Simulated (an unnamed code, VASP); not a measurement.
# Two plane-wave programs on BaF2

INCAR

```
SYSTEM = BaF2
  PREC = Accurate
  ENCUT = 1350
  EDIFF = 1E-6
  ISMEAR = 0
  SIGMA = 0.02
  LREAL = .FALSE.
  LASPH = .TRUE.
  NELM = 120
  ALGO = Normal
  ISIF = 2
  LWAVE = .FALSE.
  LCHARG = .TRUE.
  GGA = PE
  LELF = .TRUE.
  LVHAR = .TRUE.
  NBANDS = 19
  GGA_COMPAT = .FALSE.
```

Contents of KPOINTS:

```
regular mesh
0
G
  6 6 6
  0 0 0
```

POSCAR

```
BaF2
1.0
    0.0000000000      2.9927217570      2.9927217570
    2.9927217570      0.0000000000      2.9927217570
    2.9927217570      2.9927217570      0.0000000000
Ba F
1 2
Direct
    0.0000000000      0.0000000000      0.0000000000
    0.2500000000      0.2500000000      0.2500000000
    0.7500000000      0.7500000000      0.7500000000
```

Input for the unnamed code:

```yaml
crystal:
  lattice:
    - [0.0, 2.992721757, 2.992721757]
    - [2.992721757, 0.0, 2.992721757]
    - [2.992721757, 2.992721757, 0.0]
  atoms:
    - { symbol: Ba, position: [0.0, 0.0, 0.0] }
    - { symbol: F, position: [0.25, 0.25, 0.25] }
    - { symbol: F, position: [0.75, 0.75, 0.75] }
basis:
  ecutwfc: 420
kpoints:
  mp_grid: { grid: [6, 6, 6] }
hamiltonian:
  xc: pbe
scf:
  occupations: { method: gaussian, width: 0.02 }
output:
  forces: true
  stress: true
  eigenvalues: true
```

Alike in both runs: task single point; functional PBE; k mesh 6 × 6 × 6; occupations gaussian, width 0.02 eV; no spin polarisation.

|  | VASP | unnamed code |
| --- | --- | --- |
| version | VASP 6.6.1 | unnamed code |
| potentials or method | VASP PAW PBE potentials, release 64 (Ba_sv, F_h) | scalar-relativistic, plane waves, PAW |
| plane-wave cutoff (eV) | 1350 | 420 |
| valence electrons in the cell | 24 | 24 |

VASP gave:

- gap on the k mesh at the Fermi level (eV): 7.26
- least direct gap on the mesh (eV): 7.37
- pressure (GPa): 11.0

**Question.** Estimate the unnamed code's values.

**Answer.** gap on the k mesh at the Fermi level (eV): 7.33; least direct gap on the mesh (eV): 7.48; pressure (GPa): 9.4.

The functional is the same, so the differences come from potentials, cutoffs and numerics.

Neither program's run includes spin-orbit coupling.

Time and hardware:

- unnamed code: 1 s of wall time on 1 thread (processor not recorded), started by `dft run input.yaml --threads 1 --pin off --max-ram 2560MiB --backend cpu --events-out ev --progress --plain --runs-dir out`.

Each run was timed once on a host shared with other jobs, which can slow it. A time includes anything else that the run computed. The unnamed code was a development build.
